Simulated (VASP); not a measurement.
# Ru (P6_3/mmc) in VASP: notebook

Ru is run at these levels: PBE; tasks: single point.

All numbers are computed with VASP 6.6.1; they aren't measurements. Logs are shortened: lines on timing, memory, paths and dates and some standing lists are left out, and cuts for length are marked.

**1. The cell of the first run**

Symmetry: P6_3/mmc, No. 194, hexagonal system. Conventional cell: a = 2.719 Å, b = 2.719 Å, c = 4.298 Å, α = 90.00°, β = 90.00°, γ = 120.00°. Within 3.5 Å of Ru (site symmetry -6m2) lie 12 Ru at 2.66 to 2.72 Å.

**2. Single point, PBE**

File INCAR:

```
SYSTEM = Ru
PREC = Accurate
ENCUT = 500
EDIFF = 1E-6
ISMEAR = 0
SIGMA = 0.1
LREAL = .FALSE.
LASPH = .TRUE.
NELM = 120
ALGO = Normal
ISIF = 2
LWAVE = .FALSE.
LCHARG = .FALSE.
GGA = PE
NBANDS = 21
GGA_COMPAT = .FALSE.
```

File KPOINTS:

```
Automatic mesh
0
G
  9 9 6
  0 0 0
```

File POSCAR:

```
Ru
1.0
    2.7186186125      0.0000000000      0.0000000000
   -1.3593093062      2.3543927816      0.0000000000
    0.0000000000      0.0000000000      4.2984415967
Ru
2
Direct
    0.3333333333      0.6666666667      0.2500000000
    0.6666666667      0.3333333333      0.7500000000
```

Potentials or basis: VASP PAW PBE potentials, release 64 (Ru_pv).

The run is started by

```
> cat potpaw_PBE.64/Ru_pv/POTCAR > POTCAR
> mpirun -np 1 vasp_std > vasp.out
```

OUTCAR:

```text
SYSTEM = Ru
   PREC = Accurate
   ENCUT = 500
   EDIFF = 1E-6
   ISMEAR = 0
   LREAL = .FALSE.
   LASPH = .TRUE.
   NELM = 120
   ISIF = 2
   GGA = PE

 ion  position               nearest neighbor table
   1  0.333  0.667  0.250-   2 2.66   2 2.66   2 2.66   2 2.66   2 2.66   2 2.66
   2  0.667  0.333  0.750-   1 2.66   1 2.66   1 2.66   1 2.66   1 2.66   1 2.66

  LATTYP: Found a hexagonal cell.
 ALAT       =     2.7186186125
 C/A-ratio  =     1.5811123991

  Lattice vectors:

 A1 = (   2.7186186125,   0.0000000000,   0.0000000000)
 A2 = (  -1.3593093062,   2.3543927816,   0.0000000000)
 A3 = (   0.0000000000,   0.0000000000,   4.2984415967)

Analysis of symmetry for initial positions (statically):
=====================================================================
 Subroutine PRICEL returns:
 Original cell was already a primitive cell.

 Routine SETGRP: Setting up the symmetry group for a
 hexagonal supercell.

 Subroutine GETGRP returns: Found 24 space group operations
 (whereof 12 operations were pure point group operations)
 out of a pool of 24 trial point group operations.

The static configuration has the point symmetry D_3d.
 The point group associated with its full space group is D_6h.

Analysis of symmetry for dynamics (positions and initial velocities):
=====================================================================
 Subroutine PRICEL returns:
 Original cell was already a primitive cell.

 Routine SETGRP: Setting up the symmetry group for a
 hexagonal supercell.

 Subroutine GETGRP returns: Found 24 space group operations
 (whereof 12 operations were pure point group operations)
 out of a pool of 24 trial point group operations.

The dynamic configuration has the point symmetry D_3d.
 The point group associated with its full space group is D_6h.

 Subroutine INISYM returns: Found 24 space group operations
 (whereof 12 operations are pure point group operations),
 and found     1 'primitive' translations

----------------------------------------------------------------------------------------

                                     Primitive cell

  volume of cell :      27.5130

  direct lattice vectors                    reciprocal lattice vectors
     2.718618612  0.000000000  0.000000000     0.367833868  0.212368983  0.000000000
    -1.359309306  2.354392782  0.000000000     0.000000000  0.424737965  0.000000000
     0.000000000  0.000000000  4.298441597     0.000000000  0.000000000  0.232642454

  length of vectors
     2.718618612  2.718618612  4.298441597     0.424737965  0.424737965  0.232642454

  position of ions in fractional coordinates (direct lattice)
     0.333333333  0.666666667  0.250000000
     0.666666667  0.333333333  0.750000000

  ion indices of the primitive-cell ions
   primitive index   ion index
                 1           1
                 2           2

----------------------------------------------------------------------------------------

 KPOINTS: Automatic mesh

Automatic generation of k-mesh.
 Grid dimensions read from file:
 generate k-points for:    9    9    6

 Generating k-lattice:

  Cartesian coordinates                     Fractional coordinates (reciprocal lattice)
     0.040870430  0.023596554  0.000000000     0.111111111 -0.000000000  0.000000000
     0.000000000  0.047193107  0.000000000     0.000000000  0.111111111  0.000000000
     0.000000000  0.000000000  0.038773742     0.000000000  0.000000000  0.166666667

  Length of vectors
     0.047193107  0.047193107  0.038773742

  Shift w.r.t. Gamma in fractional coordinates (k-lattice)
     0.000000000  0.000000000  0.000000000

 Subroutine IBZKPT returns following result:
 ===========================================

 Found     48 irreducible k-points:

 Following reciprocal coordinates:
            Coordinates               Weight
  0.000000  0.000000  0.000000      1.000000
  0.111111 -0.000000  0.000000      6.000000
  0.222222  0.000000  0.000000      6.000000
  0.333333  0.000000  0.000000      6.000000
  0.444444  0.000000  0.000000      6.000000
  0.111111  0.111111  0.000000      6.000000
[... 16 lines left out ...]
  0.333333  0.222222  0.166667     24.000000
  0.333333  0.333333  0.166667      4.000000
 [... further k-points ...]
   k-points           NKPTS =     48   k-points in BZ     NKDIM =     48   number of bands    NBANDS=     21
   number of dos      NEDOS =    301   number of ions     NIONS =      2
   total plane-waves  NPLWV =  12800
   dimension x,y,z NGX =    20 NGY =   20 NGZ =   32
   dimension x,y,z NGXF=    40 NGYF=   40 NGZF=   64
   ions per type =               2
   NGX,Y,Z   is equivalent  to a cutoff of  12.23, 12.23, 12.38 a.u.
   NGXF,Y,Z  is equivalent  to a cutoff of  24.46, 24.46, 24.75 a.u.
 SYSTEM =  Ru
   PREC   = accura    normal or accurate (medium, high low for compatibility)
   ISTART =      0    job   : 0-new  1-cont  2-samecut
   ICHARG =      2    charge: 1-file 2-atom 10-const
   ISPIN  =      1    spin polarized calculation?
   LNONCOLLINEAR =      F non collinear calculations
   LSORBIT =      F    spin-orbit coupling
   LASPH  =      T    aspherical Exc in radial PAW
   ENCUT  =  500.0 eV  36.75 Ry    6.06 a.u.   4.96  4.96  7.84*2*pi/ulx,y,z
   NELM   =    120;   NELMIN=  2; NELMDL= -5     # of ELM steps
   EDIFF  = 0.1E-05   stopping-criterion for ELM
   LREAL  =      F    real-space projection
   EDIFFG = 0.1E-04   stopping-criterion for IOM
   NSW    =      0    number of steps for IOM
   IBRION =     -1    ionic relax: 0-MD 1-quasi-New 2-CG
   NFREE  =      0    steps in history (QN), initial steepest desc. (CG)
   ISIF   =      2    stress and relaxation
   ISYM   =      2    0-nonsym 1-usesym 2-fastsym
   POTIM  = 0.5000    time-step for ionic-motion
   TEBEG  =    0.0;   TEEND  =   0.0 temperature during run
   PSTRESS=    0.0 pullay stress
   NELECT =      28.0000    total number of electrons
   NUPDOWN=      -1.0000    fix difference up-down
   EMIN   =  10.00;   EMAX   =-10.00  energy-range for DOS
   EFERMI =   0.00;   METHOD = LEGACY
   ISMEAR =     0;   SIGMA  =   0.10  broadening in eV -4-tet -1-fermi 0-gaus
   EFERMI_NEDOS =   21; number of points for ismear=-14 and -15
   IALGO  =     38    algorithm
   IMIX   =      4    mixing-type and parameters
     AMIX     =   0.40;   BMIX     =  1.00
     AMIX_MAG =   1.60;   BMIX_MAG =  1.00
  volume/ion in A,a.u.               =      13.76        92.83
  Fermi-wavevector in a.u.,A,eV,Ry     =   1.646701  3.111814 36.893889  2.711624
  Thomas-Fermi vector in A             =   2.736285
   LORBIT       =      0    0 simple, 1 ext, 2 COOP (PROOUT), +10 PAW based schemes
   GGA     = PE    functional components
   LHFCALC =     F    Hartree Fock is set to
   AEXX    =    0.0000 exact exchange contribution
   IVDW    =     0    specifies the selected vdW correction
   LEPSILON=     F    determine dielectric tensor
   LRPA    =     F    only Hartree local field effects (RPA)
 non-spin polarized calculation
 Gauss-broadening in eV      SIGMA  =   0.10
  energy-cutoff  :      500.00
  volume of cell :       27.51
 maximum number of plane-waves:       732
 NGX is ok and might be reduce to    20

 number of electron      28.0000013 magnetization

 Free energy of the ion-electron system (eV)
  ---------------------------------------------------
  ext. energy  EPLUGINS =         0.00000000
  ---------------------------------------------------
  free energy    TOTEN  =       -18.48800716 eV

  energy without entropy =      -18.48358767  energy(sigma->0) =      -18.48579742

 E-fermi :  12.6513     XC(G=0): -14.0388

 val. band max:       12.5944525587   @ k =   0.4444   0.1111   0.5000
 cond. band min:      12.6690084043   @ k =   0.1111   0.1111   0.3333
 fundamental gap:      0.0745558456
 Fermi energy:        12.6512778630

 k-point     1 :       0.0000    0.0000    0.0000
  band No.  band energies     occupation
      1     -30.9919      2.00000
      2     -30.1139      2.00000
      3     -30.1139      2.00000
      4     -29.9500      2.00000
      5     -29.9500      2.00000
      6     -29.8952      2.00000
[... 13 lines left out ...]
     20      23.0312      0.00000
     21      23.0429      0.00000

 k-point     2 :       0.1111   -0.0000    0.0000
  band No.  band energies     occupation
      1     -30.9521      2.00000
      2     -30.1971      2.00000
      3     -30.1418      2.00000
      4     -30.0365      2.00000
      5     -29.9616      2.00000
      6     -29.9140      2.00000
[... 13 lines left out ...]
     20      23.0312      0.00000
     21      23.0404      0.00000

 k-point     3 :       0.2222    0.0000    0.0000
  band No.  band energies     occupation
      1     -30.8421      2.00000
      2     -30.4080      2.00000
      3     -30.2485      2.00000
      4     -30.2094      2.00000
      5     -29.9938      2.00000
      6     -29.9706      2.00000
[... 13 lines left out ...]
     20      23.0311      0.00000
     21      23.0363      0.00000

 k-point     4 :       0.3333    0.0000    0.0000
  band No.  band energies     occupation
      1     -30.6908      2.00000
      2     -30.6479      2.00000
      3     -30.4784      2.00000
      4     -30.2824      2.00000
      5     -30.0609      2.00000
      6     -30.0332      2.00000
[... 13 lines left out ...]
     20      23.0299      0.00000
     21      23.0316      0.00000

 k-point     5 :       0.4444    0.0000    0.0000
  band No.  band energies     occupation
      1     -30.8038      2.00000
      2     -30.6229      2.00000
      3     -30.5552      2.00000
      4     -30.3285      2.00000
      5     -30.1563      2.00000
      6     -30.0600      2.00000
[... 13 lines left out ...]
     20      23.0306      0.00000
     21      23.3817      0.00000
[... 382 lines left out ...]
     20      23.0293      0.00000
     21      23.6243      0.00000

 k-point    22 :       0.2222    0.2222    0.1667
  band No.  band energies     occupation
      1     -30.7196      2.00000
      2     -30.6411      2.00000
      3     -30.4352      2.00000
      4     -30.3630      2.00000
      5     -30.1823      2.00000
      6     -30.0842      2.00000
[... 13 lines left out ...]
     20      23.0305      0.00000
     21      23.9660      0.00000

 k-point    23 :       0.3333    0.2222    0.1667
  band No.  band energies     occupation
      1     -30.7541      2.00000
      2     -30.6517      2.00000
      3     -30.5045      2.00000
      4     -30.3488      2.00000
      5     -30.2681      2.00000
      6     -30.1565      2.00000
[... 13 lines left out ...]
     20      23.0281      0.00000
     21      23.0336      0.00000

 k-point    24 :       0.3333    0.3333    0.1667
  band No.  band energies     occupation
      1     -30.6723      2.00000
      2     -30.6219      2.00000
      3     -30.6219      2.00000
      4     -30.3700      2.00000
      5     -30.2453      2.00000
      6     -30.2453      2.00000
[... 13 lines left out ...]
     20      23.0311      0.00000
     21      23.0311      0.00000

 [... further k-points ...]

------------------------ aborting loop because EDIFF is reached ----------------------------------------

  FORCE on cell =-STRESS in cart. coord.  units (eV):
  Direction    XX          YY          ZZ          XY          YZ          ZX
  --------------------------------------------------------------------------------------
  -------------------------------------------------------------------------------------
  Total       -0.0103525     -0.0103525     -0.0080936     -0.0000000      0.0000000      0.0000000
  in kB       -0.6028638     -0.6028638     -0.4713160     -0.0000000      0.0000000      0.0000000
  external PRESSURE =      -0.5590145 kB  Pullay stress =       0.0000000 kB

 VOLUME and BASIS-vectors are now :
 -----------------------------------------------------------------------------
  energy-cutoff  :      500.00
  volume of cell :       27.51
      direct lattice vectors                 reciprocal lattice vectors
     2.718618612  0.000000000  0.000000000     0.367833868  0.212368983  0.000000000
    -1.359309306  2.354392782  0.000000000     0.000000000  0.424737965  0.000000000
     0.000000000  0.000000000  4.298441597     0.000000000  0.000000000  0.232642454

 POSITION                                       TOTAL-FORCE (eV/Angst)
 -----------------------------------------------------------------------------------
     -0.00000      1.56960      1.07461         0.000000     -0.000000      0.000000
      1.35931      0.78480      3.22383        -0.000000      0.000000      0.000000
 -----------------------------------------------------------------------------------
    total drift:                               -0.000000      0.000000     -0.000000

  FREE ENERGIE OF THE ION-ELECTRON SYSTEM (eV)
  ---------------------------------------------------
  free  energy   TOTEN  =       -18.4880071629 eV

  energy  without entropy=      -18.4835876677  energy(sigma->0) =      -18.48579742
```

It took 20 s on 1 thread of AMD EPYC 7R43 (Zen 3), shared host; peak memory 0.11 GiB.

Results:

| Item | Value |
| --- | --- |
| Free energy | -18.4880 eV |
| Pressure | -0.1 GPa |
| Band gap on the k mesh | zero (bands 14 and 15 overlap by 2.97 eV) |

**3. Single point, PBE**

File INCAR:

```
SYSTEM = Ru
  ALGO = Normal
  EDIFF = 1E-6
  ENCUT = 500
  GGA = PE
  GGA_COMPAT = .False.
  ISIF = 2
  ISMEAR = 0
  LASPH = .True.
  LCHARG = .False.
  LREAL = .False.
  LWAVE = .False.
  NBANDS = 21
  NELM = 120
  PREC = Accurate
  SIGMA = 0.1
```

File KPOINTS:

```
k-points
0
Gamma
  18 18 10
  0 0 0
```

File POSCAR:

```
Ru
1.0
    2.7199783864      0.0000000000      0.0000000000
   -1.3599891932      2.3555703803      0.0000000000
    0.0000000000      0.0000000000      4.2967982611
Ru
2
Direct
    0.3333333333      0.6666666667      0.2500000000
    0.6666666667      0.3333333333      0.7500000000
```

Potentials or basis: VASP PAW PBE potentials, release 64 (Ru_pv).

The run is started by

```
> cat potpaw_PBE.64/Ru_pv/POTCAR > POTCAR
> mpirun -np 1 vasp_std > vasp.out
```

OUTCAR:

```text
SYSTEM = Ru
   EDIFF = 1E-6
   ENCUT = 500
   GGA = PE
   ISIF = 2
   ISMEAR = 0
   LASPH = .True.
   LREAL = .False.
   NELM = 120
   PREC = Accurate

 ion  position               nearest neighbor table
   1  0.333  0.667  0.250-   2 2.66   2 2.66   2 2.66   2 2.66   2 2.66   2 2.66
   2  0.667  0.333  0.750-   1 2.66   1 2.66   1 2.66   1 2.66   1 2.66   1 2.66

  LATTYP: Found a hexagonal cell.
 ALAT       =     2.7199783864
 C/A-ratio  =     1.5797177958

  Lattice vectors:

 A1 = (   2.7199783864,   0.0000000000,   0.0000000000)
 A2 = (  -1.3599891932,   2.3555703803,   0.0000000000)
 A3 = (   0.0000000000,   0.0000000000,   4.2967982611)

Analysis of symmetry for initial positions (statically):
=====================================================================
 Subroutine PRICEL returns:
 Original cell was already a primitive cell.

 Routine SETGRP: Setting up the symmetry group for a
 hexagonal supercell.

 Subroutine GETGRP returns: Found 24 space group operations
 (whereof 12 operations were pure point group operations)
 out of a pool of 24 trial point group operations.

The static configuration has the point symmetry D_3d.
 The point group associated with its full space group is D_6h.
[... 160 lines left out ...]

  energy without entropy =      -18.46244581  energy(sigma->0) =      -18.46710302

 E-fermi :  12.5846     XC(G=0): -14.0341

 val. band max:       12.5821356304   @ k =   0.1667   0.1111   0.3000
 cond. band min:      12.5869290783   @ k =   0.4444   0.1111   0.5000
 fundamental gap:      0.0047934479
 Fermi energy:        12.5846321646

 k-point     1 :       0.0000    0.0000    0.0000
  band No.  band energies     occupation
      1     -31.0071      2.00000
      2     -30.1143      2.00000
      3     -30.1143      2.00000
      4     -29.9498      2.00000
      5     -29.9498      2.00000
      6     -29.9104      2.00000
[... 565 lines left out ...]
     20      23.0310      0.00000
     21      23.6392      0.00000

 [... further k-points ...]

------------------------ aborting loop because EDIFF is reached ----------------------------------------

  FORCE on cell =-STRESS in cart. coord.  units (eV):
  Direction    XX          YY          ZZ          XY          YZ          ZX
  --------------------------------------------------------------------------------------
  -------------------------------------------------------------------------------------
  Total       -0.0134056     -0.0134056     -0.0118372      0.0000000      0.0000000     -0.0000000
  in kB       -0.7801691     -0.7801691     -0.6888942      0.0000000      0.0000000     -0.0000000
  external PRESSURE =      -0.7497441 kB  Pullay stress =       0.0000000 kB

 VOLUME and BASIS-vectors are now :
 -----------------------------------------------------------------------------
  energy-cutoff  :      500.00
  volume of cell :       27.53
      direct lattice vectors                 reciprocal lattice vectors
     2.719978386  0.000000000  0.000000000     0.367649980  0.212262815  0.000000000
    -1.359989193  2.355570380  0.000000000     0.000000000  0.424525630  0.000000000
     0.000000000  0.000000000  4.296798261     0.000000000  0.000000000  0.232731429

 POSITION                                       TOTAL-FORCE (eV/Angst)
 -----------------------------------------------------------------------------------
     -0.00000      1.57038      1.07420        -0.000000      0.000000      0.000000
      1.35999      0.78519      3.22260         0.000000     -0.000000      0.000000
 -----------------------------------------------------------------------------------
    total drift:                                0.000000     -0.000000      0.000000

  FREE ENERGIE OF THE ION-ELECTRON SYSTEM (eV)
  ---------------------------------------------------
  free  energy   TOTEN  =       -18.4717602378 eV

  energy  without entropy=      -18.4624458091  energy(sigma->0) =      -18.46710302
```

Run time: 64 s. Hardware: 1 thread of Intel Xeon 8481C, shared host; peak memory 0.21 GiB.

What came out:

```
Free energy            : -18.4718 eV
Pressure               : -0.1 GPa
Band gap on the k mesh : zero (bands 14 and 15 overlap by 3.07 eV)
```

The gap in the log of VASP goes by the Fermi energy; the results here count the filled bands.